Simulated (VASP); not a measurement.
# CdS (F-43m) in VASP: single point with PBE

Aim: the single point of CdS with PBE.

Program: VASP 6.6.1. These are calculated values, not measurements. Logs are shortened: lines on timing, memory, paths and dates and some standing lists are left out, and cuts for length are marked.

## (1) The cell of the first run

It takes space group F-43m (No. 216, cubic). The conventional cell has a = 5.868 Å, b = 5.868 Å, c = 5.868 Å, α = 90.00°, β = 90.00°, γ = 90.00°. Cd (site symmetry -43m) has 4 S at 2.54 Å within 3.4 Å. Within 3.4 Å of S (site symmetry -43m) lie 4 Cd at 2.54 Å.

## (2) Single point, PBE (strained cell)

INCAR reads:

```
  ALGO = Normal
  EDIFF = 1E-6
  ENCUT = 500
  GGA = PE
  GGA_COMPAT = F
  ISIF = 2
  ISMEAR = 0
  LASPH = T
  LCHARG = F
  LREAL = F
  LWAVE = F
  NBANDS = 16
  NELM = 120
  PREC = Accurate
  SIGMA = 0.02
```

KPOINTS reads:

```
k-points
0
Gamma
  8 8 8
```

POSCAR reads:

```
CdS
1.0
    0.0000000000      2.9337503757      2.9337503757
    2.9337503757      0.0000000000      2.9337503757
    2.9337503757      2.9337503757      0.0000000000
Cd S
1 1
Direct
    0.0000000000      0.0000000000      0.0000000000
    0.2500000000      0.2500000000      0.2500000000
```

Potentials or basis: VASP PAW PBE potentials, release 64 (Cd, S).

Run with:

```console
> cat potpaw_PBE.64/Cd/POTCAR potpaw_PBE.64/S/POTCAR > POTCAR
> mpirun -np 1 vasp_std > vasp.out
```

OUTCAR:

```text
EDIFF = 1E-6
   ENCUT = 500
   GGA = PE
   ISIF = 2
   ISMEAR = 0
   LASPH = T
   LREAL = F
   NELM = 120
   PREC = Accurate

 ion  position               nearest neighbor table
   1  0.000  0.000  0.000-   2 2.54   2 2.54   2 2.54   2 2.54
   2  0.250  0.250  0.250-   1 2.54   1 2.54   1 2.54   1 2.54

  LATTYP: Found a face centered cubic cell.
 ALAT       =     5.8675007514

  Lattice vectors:

 A1 = (   0.0000000000,   2.9337503757,   2.9337503757)
 A2 = (   2.9337503757,   0.0000000000,   2.9337503757)
 A3 = (   2.9337503757,   2.9337503757,   0.0000000000)

Analysis of symmetry for initial positions (statically):
=====================================================================
 Subroutine PRICEL returns:
 Original cell was already a primitive cell.

 Routine SETGRP: Setting up the symmetry group for a
 face centered cubic supercell.

 Subroutine GETGRP returns: Found 24 space group operations
 (whereof 24 operations were pure point group operations)
 out of a pool of 48 trial point group operations.

The static configuration has the point symmetry T_d .

Analysis of symmetry for dynamics (positions and initial velocities):
=====================================================================
 Subroutine PRICEL returns:
 Original cell was already a primitive cell.

 Routine SETGRP: Setting up the symmetry group for a
 face centered cubic supercell.

 Subroutine GETGRP returns: Found 24 space group operations
 (whereof 24 operations were pure point group operations)
 out of a pool of 48 trial point group operations.

The dynamic configuration has the point symmetry T_d .

 Subroutine INISYM returns: Found 24 space group operations
 (whereof 24 operations are pure point group operations),
 and found     1 'primitive' translations

----------------------------------------------------------------------------------------

                                     Primitive cell

  volume of cell :      50.5009

  direct lattice vectors                    reciprocal lattice vectors
     0.000000000  2.933750376  2.933750376    -0.170430315  0.170430315  0.170430315
     2.933750376  0.000000000  2.933750376     0.170430315 -0.170430315  0.170430315
     2.933750376  2.933750376  0.000000000     0.170430315  0.170430315 -0.170430315

  length of vectors
     4.148949570  4.148949570  4.148949570     0.295193964  0.295193964  0.295193964

  position of ions in fractional coordinates (direct lattice)
     0.000000000  0.000000000  0.000000000
     0.250000000  0.250000000  0.250000000

  ion indices of the primitive-cell ions
   primitive index   ion index
                 1           1
                 2           2

----------------------------------------------------------------------------------------

 KPOINTS: k-points

Automatic generation of k-mesh.
 Grid dimensions read from file:
 generate k-points for:    8    8    8

 Generating k-lattice:

  Cartesian coordinates                     Fractional coordinates (reciprocal lattice)
    -0.021303789  0.021303789  0.021303789     0.125000000  0.000000000  0.000000000
     0.021303789 -0.021303789  0.021303789     0.000000000  0.125000000  0.000000000
     0.021303789  0.021303789 -0.021303789     0.000000000  0.000000000  0.125000000

  Length of vectors
     0.036899246  0.036899246  0.036899246

  Shift w.r.t. Gamma in fractional coordinates (k-lattice)
     0.000000000  0.000000000  0.000000000

 Subroutine IBZKPT returns following result:
 ===========================================

 Found     29 irreducible k-points:

 Following reciprocal coordinates:
            Coordinates               Weight
  0.000000  0.000000  0.000000      1.000000
  0.125000  0.000000  0.000000      8.000000
  0.250000  0.000000  0.000000      8.000000
  0.375000  0.000000  0.000000      8.000000
  0.500000  0.000000  0.000000      4.000000
  0.125000  0.125000  0.000000      6.000000
[... 16 lines left out ...]
  0.500000  0.250000  0.125000     48.000000
 -0.375000  0.250000  0.125000     24.000000
 [... further k-points ...]
   k-points           NKPTS =     29   k-points in BZ     NKDIM =     29   number of bands    NBANDS=     16
   number of dos      NEDOS =    301   number of ions     NIONS =      2
   total plane-waves  NPLWV =  27000
   dimension x,y,z NGX =    30 NGY =   30 NGZ =   30
   dimension x,y,z NGXF=    60 NGYF=   60 NGZF=   60
   ions per type =               1   1
   NGX,Y,Z   is equivalent  to a cutoff of  12.02, 12.02, 12.02 a.u.
   NGXF,Y,Z  is equivalent  to a cutoff of  24.04, 24.04, 24.04 a.u.
 SYSTEM =  unknown system
   PREC   = accura    normal or accurate (medium, high low for compatibility)
   ISTART =      0    job   : 0-new  1-cont  2-samecut
   ICHARG =      2    charge: 1-file 2-atom 10-const
   ISPIN  =      1    spin polarized calculation?
   LNONCOLLINEAR =      F non collinear calculations
   LSORBIT =      F    spin-orbit coupling
   LASPH  =      T    aspherical Exc in radial PAW
   ENCUT  =  500.0 eV  36.75 Ry    6.06 a.u.   7.56  7.56  7.56*2*pi/ulx,y,z
   NELM   =    120;   NELMIN=  2; NELMDL= -5     # of ELM steps
   EDIFF  = 0.1E-05   stopping-criterion for ELM
   LREAL  =      F    real-space projection
   EDIFFG = 0.1E-04   stopping-criterion for IOM
   NSW    =      0    number of steps for IOM
   IBRION =     -1    ionic relax: 0-MD 1-quasi-New 2-CG
   NFREE  =      0    steps in history (QN), initial steepest desc. (CG)
   ISIF   =      2    stress and relaxation
   ISYM   =      2    0-nonsym 1-usesym 2-fastsym
   POTIM  = 0.5000    time-step for ionic-motion
   TEBEG  =    0.0;   TEEND  =   0.0 temperature during run
   PSTRESS=    0.0 pullay stress
   NELECT =      18.0000    total number of electrons
   NUPDOWN=      -1.0000    fix difference up-down
   EMIN   =  10.00;   EMAX   =-10.00  energy-range for DOS
   EFERMI =   0.00;   METHOD = LEGACY
   ISMEAR =     0;   SIGMA  =   0.02  broadening in eV -4-tet -1-fermi 0-gaus
   EFERMI_NEDOS =   21; number of points for ismear=-14 and -15
   IALGO  =     38    algorithm
   IMIX   =      4    mixing-type and parameters
     AMIX     =   0.40;   BMIX     =  1.00
     AMIX_MAG =   1.60;   BMIX_MAG =  1.00
  volume/ion in A,a.u.               =      25.25       170.40
  Fermi-wavevector in a.u.,A,eV,Ry     =   1.160733  2.193468 18.331159  1.347302
  Thomas-Fermi vector in A             =   2.297313
   LORBIT       =      0    0 simple, 1 ext, 2 COOP (PROOUT), +10 PAW based schemes
   GGA     = PE    functional components
   LHFCALC =     F    Hartree Fock is set to
   AEXX    =    0.0000 exact exchange contribution
   IVDW    =     0    specifies the selected vdW correction
   LEPSILON=     F    determine dielectric tensor
   LRPA    =     F    only Hartree local field effects (RPA)
 non-spin polarized calculation
 Gauss-broadening in eV      SIGMA  =   0.02
  energy-cutoff  :      500.00
  volume of cell :       50.50
 maximum number of plane-waves:      1303
   NGX = 15   NGY = 15   NGZ = 15

 number of electron      17.9999995 magnetization

 Free energy of the ion-electron system (eV)
  ---------------------------------------------------
  ext. energy  EPLUGINS =         0.00000000
  ---------------------------------------------------
  free energy    TOTEN  =        -6.13581532 eV

  energy without entropy =       -6.13581532  energy(sigma->0) =       -6.13581532

 E-fermi :   1.2799     XC(G=0):  -9.0670

 val. band max:        1.1643343574   @ k =   0.0000   0.0000   0.0000
 cond. band min:       2.2748928185   @ k =   0.0000   0.0000   0.0000
 fundamental gap:      1.1105584611
 Fermi energy:         1.2799298309

 k-point     1 :       0.0000    0.0000    0.0000
  band No.  band energies     occupation
      1     -11.0984      2.00000
      2      -6.5013      2.00000
      3      -6.5013      2.00000
      4      -6.5013      2.00000
      5      -6.0453      2.00000
      6      -6.0453      2.00000
[... 8 lines left out ...]
     15      12.6178      0.00000
     16      12.6178      0.00000

 k-point     2 :       0.1250    0.0000    0.0000
  band No.  band energies     occupation
      1     -11.0387      2.00000
      2      -6.4798      2.00000
      3      -6.4798      2.00000
      4      -6.4483      2.00000
      5      -6.0463      2.00000
      6      -6.0463      2.00000
[... 8 lines left out ...]
     15      12.0273      0.00000
     16      13.0983      0.00000

 k-point     3 :       0.2500    0.0000    0.0000
  band No.  band energies     occupation
      1     -10.8938      2.00000
      2      -6.4333      2.00000
      3      -6.4333      2.00000
      4      -6.2603      2.00000
      5      -6.0411      2.00000
      6      -6.0411      2.00000
[... 8 lines left out ...]
     15      11.7930      0.00000
     16      12.4553      0.00000

 k-point     4 :       0.3750    0.0000    0.0000
  band No.  band energies     occupation
      1     -10.7490      2.00000
      2      -6.3974      2.00000
      3      -6.3974      2.00000
      4      -6.0221      2.00000
      5      -6.0221      2.00000
      6      -5.9209      2.00000
[... 8 lines left out ...]
     15      12.6357      0.00000
     16      12.6357      0.00000

 k-point     5 :       0.5000    0.0000    0.0000
  band No.  band energies     occupation
      1     -10.6895      2.00000
      2      -6.3864      2.00000
      3      -6.3864      2.00000
      4      -6.0094      2.00000
      5      -6.0094      2.00000
      6      -5.6807      2.00000
[... 8 lines left out ...]
     15      13.6749      0.00000
     16      13.6749      0.00000

 k-point     6 :       0.1250    0.1250    0.0000
  band No.  band energies     occupation
      1     -11.0190      2.00000
      2      -6.4592      2.00000
      3      -6.4592      2.00000
      4      -6.4578      2.00000
      5      -6.0605      2.00000
      6      -6.0333      2.00000
[... 8 lines left out ...]
     15      12.7206      0.00000
     16      13.7134      0.00000

 k-point     7 :       0.2500    0.1250    0.0000
  band No.  band energies     occupation
      1     -10.9028      2.00000
      2      -6.4299      2.00000
      3      -6.4092      2.00000
      4      -6.3221      2.00000
      5      -6.0628      2.00000
      6      -6.0215      2.00000
[... 8 lines left out ...]
     15      12.6001      0.00000
     16      13.8279      0.00000

 k-point     8 :       0.3750    0.1250    0.0000
  band No.  band energies     occupation
      1     -10.7586      2.00000
      2      -6.3932      2.00000
      3      -6.3674      2.00000
      4      -6.1146      2.00000
      5      -6.0075      2.00000
      6      -5.9584      2.00000
[... 8 lines left out ...]
     15      13.1177      0.00000
     16      13.2907      0.00000

 k-point     9 :       0.5000    0.1250    0.0000
  band No.  band energies     occupation
      1     -10.6717      2.00000
      2      -6.3747      2.00000
      3      -6.3540      2.00000
      4      -6.0480      2.00000
      5      -6.0062      2.00000
      6      -5.6699      2.00000
[... 8 lines left out ...]
     15      13.5234      0.00000
     16      13.7056      0.00000
[... 172 lines left out ...]
 k-point    19 :       0.5000    0.3750    0.0000
  band No.  band energies     occupation
      1     -10.5824      2.00000
      2      -6.2919      2.00000
      3      -6.1984      2.00000
      4      -6.1786      2.00000
      5      -5.9756      2.00000
      6      -5.6261      2.00000
[... 8 lines left out ...]
     15      13.8215      0.00000
     16      14.7597      0.00000

 k-point    20 :      -0.3750    0.3750    0.0000
  band No.  band energies     occupation
      1     -10.5751      2.00000
      2      -6.3108      2.00000
      3      -6.2228      2.00000
      4      -6.1296      2.00000
      5      -6.0027      2.00000
      6      -5.4932      2.00000
[... 8 lines left out ...]
     15      13.1421      0.00000
     16      15.3338      0.00000

 k-point    21 :       0.5000    0.5000    0.0000
  band No.  band energies     occupation
      1     -10.5632      2.00000
      2      -6.2930      2.00000
      3      -6.1693      2.00000
      4      -6.1693      2.00000
      5      -5.9626      2.00000
      6      -5.6175      2.00000
[... 8 lines left out ...]
     15      13.5240      0.00000
     16      14.6172      0.00000

 k-point    22 :       0.3750    0.2500    0.1250
  band No.  band energies     occupation
      1     -10.7875      2.00000
      2      -6.3831      2.00000
      3      -6.3583      2.00000
      4      -6.1975      2.00000
      5      -6.0369      2.00000
      6      -5.9864      2.00000
[... 8 lines left out ...]
     15      13.1363      0.00000
     16      14.9862      0.00000

 k-point    23 :       0.5000    0.2500    0.1250
  band No.  band energies     occupation
      1     -10.6737      2.00000
      2      -6.3490      2.00000
      3      -6.3245      2.00000
      4      -6.1062      2.00000
      5      -6.0131      2.00000
      6      -5.7613      2.00000
[... 8 lines left out ...]
     15      13.9156      0.00000
     16      14.2131      0.00000

 k-point    24 :      -0.3750    0.2500    0.1250
  band No.  band energies     occupation
      1     -10.6272      2.00000
      2      -6.3444      2.00000
      3      -6.3085      2.00000
      4      -6.0690      2.00000
      5      -6.0196      2.00000
      6      -5.5719      2.00000
[... 8 lines left out ...]
     15      13.4190      0.00000
     16      14.2770      0.00000

 [... further k-points ...]

------------------------ aborting loop because EDIFF is reached ----------------------------------------

  FORCE on cell =-STRESS in cart. coord.  units (eV):
  Direction    XX          YY          ZZ          XY          YZ          ZX
  --------------------------------------------------------------------------------------
  -------------------------------------------------------------------------------------
  Total        0.6448938      0.6448938      0.6448938      0.0000000      0.0000000      0.0000000
  in kB       20.4597035     20.4597035     20.4597035      0.0000000      0.0000000      0.0000000
  external PRESSURE =      20.4597035 kB  Pullay stress =       0.0000000 kB

 VOLUME and BASIS-vectors are now :
 -----------------------------------------------------------------------------
  energy-cutoff  :      500.00
  volume of cell :       50.50
      direct lattice vectors                 reciprocal lattice vectors
     0.000000000  2.933750376  2.933750376    -0.170430315  0.170430315  0.170430315
     2.933750376  0.000000000  2.933750376     0.170430315 -0.170430315  0.170430315
     2.933750376  2.933750376  0.000000000     0.170430315  0.170430315 -0.170430315

 POSITION                                       TOTAL-FORCE (eV/Angst)
 -----------------------------------------------------------------------------------
      0.00000      0.00000      0.00000        -0.000000     -0.000000     -0.000000
      1.46688      1.46688      1.46688         0.000000      0.000000      0.000000
 -----------------------------------------------------------------------------------
    total drift:                                0.000000      0.000000     -0.000000

  FREE ENERGIE OF THE ION-ELECTRON SYSTEM (eV)
  ---------------------------------------------------
  free  energy   TOTEN  =        -6.1358153222 eV

  energy  without entropy=       -6.1358153222  energy(sigma->0) =       -6.13581532
```

Run time: 20 s. Hardware: 1 thread of Intel Xeon 8481C, shared host; peak memory 0.17 GiB.

Results:

```
Free energy            : -6.1358 eV
Pressure               : 2.0 GPa
Band gap on the k mesh : 1.11 eV
```

Caveat: the cell differs from its parent crystal (strained cell).
